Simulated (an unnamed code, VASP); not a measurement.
# H: VASP beside the unnamed code

```
H
1.0
    -1.74519    1.74519    2.17198
     1.74519   -1.74519    2.17198
     1.74519    1.74519   -2.17198
H
2
Direct
  0.91260 0.91260 0.00000
  0.08740 0.08740 0.00000
```

Alike in both runs: functional PBEsol; k mesh 10 × 10 × 10; no spin polarisation.

The unnamed code relaxed the structure, and its values are those at the end. VASP's run is a single point on that final structure, the one shown.

|  | VASP | unnamed code |
| --- | --- | --- |
| version | VASP 6.6.1 | unnamed code |
| potentials or method | VASP PAW PBE potentials, release 64 (H) | PAW with the unnamed code's default frozen-core files, scalar-relativistic |
| plane-wave cutoff (eV) | 500 | 420 |
| occupations | gaussian, width 0.01 eV | fixed |
| valence electrons in the cell | 2 | 2 |

```tsv
	VASP	unnamed code	unnamed code less VASP
gap on the k mesh at the Fermi level (eV)	8.83	8.83	+0.004
pressure (GPa)	-0.2	0.0	+0.21
rms of the force components (eV/Å)	0.004	0.000	-0.0038
```

VASP's potentials were made for PBE, not for PBEsol.

How long it took:

- unnamed code: 2.8 s of wall time on 1 thread of an Arm Neoverse V1, started by `dft run input.yaml --threads 1 --pin off --max-ram 3072MiB --backend cpu --events-out ev --progress --plain --runs-dir out`.

Each time is that of a single run on a shared host, so it is rough. The unnamed code's time covers its whole relaxation, of 3 steps. The unnamed code was a development build. These times show the scale of the cost.
